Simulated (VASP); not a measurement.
Wanted: the native input for a VASP 6.6.1 run.

```
Task                   : single point
Functional             : PBE
Potentials or basis    : VASP PAW PBE potentials, release 64 (Si, Ni)
Cutoff                 : 520 eV
k mesh                 : 3 × 3 × 2
Occupations            : methfessel-paxton, width 0.1 eV
Spin                   : no spin polarisation
Dipole correction      : no
Further INCAR settings : LREAL = Auto; ALGO = Normal; EDIFF = 1e-06; NBANDS = 126
```

The structure of Si24Ni11 (a cell with a defect) lies in POSCAR:

```
Si24Ni11
1.0
    0.0000000000      5.4428764300      5.4428764300
    5.4428764300      0.0000000000      5.4428764300
    8.1643146500      8.1643146500      0.0000000000
Si Ni
24 11
Direct
    0.1276524149      0.1270042686      0.0805060495
    0.3744904722      0.3737412057      0.2507790570
    0.1167389072      0.1160848021      0.4316845896
    0.3750975547      0.3743404016      0.5841265740
    0.1197498994      0.1189214027      0.7466987476
    0.3761869331      0.3754635030      0.9155724146
    0.1250825865      0.6235178174      0.0843326763
    0.3763561028      0.8747922067      0.2491263406
    0.1239877373      0.6247032449      0.4175346347
    0.3581365337      0.8790029607      0.5888712791
    0.1208769983      0.6417339231      0.7445937651
    0.3751637555      0.8758884701      0.9159236127
    0.6242092884      0.1242958961      0.0843513075
    0.8755742553      0.3756646367      0.2491076412
    0.6254320351      0.1231864899      0.4175463297
    0.8797644257      0.3573907721      0.5888295449
    0.6424906401      0.1201120825      0.7446320791
    0.8766895764      0.3744377476      0.9159120995
    0.6261328232      0.6253794901      0.0826717608
    0.8728647054      0.8722201124      0.2529403879
    0.6244104119      0.6236869642      0.4178774726
    0.8809624296      0.8801352846      0.5867432969
    0.6255409199      0.6247843916      0.7493176215
    0.8837809536      0.8831264677      0.9017643632
   -0.0013283428     -0.0019970424      0.0022889960
    0.0018728179      0.0011983845      0.3311434918
   -0.4996596330      0.4995417231      0.6667245135
    0.0002507447      0.5040213271     -0.0022352298
    0.0003712848      0.4952550289      0.3356627581
    0.0003234123      0.4995035448      0.6667285105
    0.5046094170     -0.0004990022     -0.0021982607
    0.4958444092     -0.0003768550      0.3357000258
    0.5003907240     -0.0004420418      0.6667313395
    0.4995706306      0.4987616000      0.0024232861
    0.5011121768      0.5003049043      0.3310229138
```

The input as run:

INCAR

```
SYSTEM = Si24Ni11
ALGO     = Normal         ! electronic algorithm
EDIFF    = 1E-6           ! SCF threshold, eV
ENCUT    = 520            ! plane-wave cutoff, eV
GGA      = PE             ! functional
GGA_COMPAT= .False.      
ISIF     = 2              ! what is computed and relaxed
ISMEAR   = 1              ! smearing method
LASPH    = .True.         ! aspherical terms in the spheres
LCHARG   = .False.        ! write CHGCAR
LREAL    = Auto         
LWAVE    = .False.        ! write WAVECAR
NBANDS   = 126            ! bands
NELM     = 120            ! most SCF steps
PREC     = Accurate       ! precision mode
SIGMA    = 0.1            ! smearing width, eV
```

KPOINTS

```
k-points
0
Gamma
  3 3 2
  0 0 0
```

Potentials or basis: VASP PAW PBE potentials, release 64 (Si, Ni).

Command:

```bash
$ cat potpaw_PBE.64/Si/POTCAR potpaw_PBE.64/Ni/POTCAR > POTCAR
$ mpirun -np 1 vasp_std > vasp.out
```

Results of the run:

```json
{
  "Pressure": "-1.6 GPa",
  "Largest force": "0.008 eV/Å",
  "Band gap on the k mesh": "zero (bands 103 and 104 overlap by 0.55 eV)"
}
```

Run time: 75 min on 1 thread of Intel Xeon 8259CL, on a shared host, peak memory 0.89 GiB.
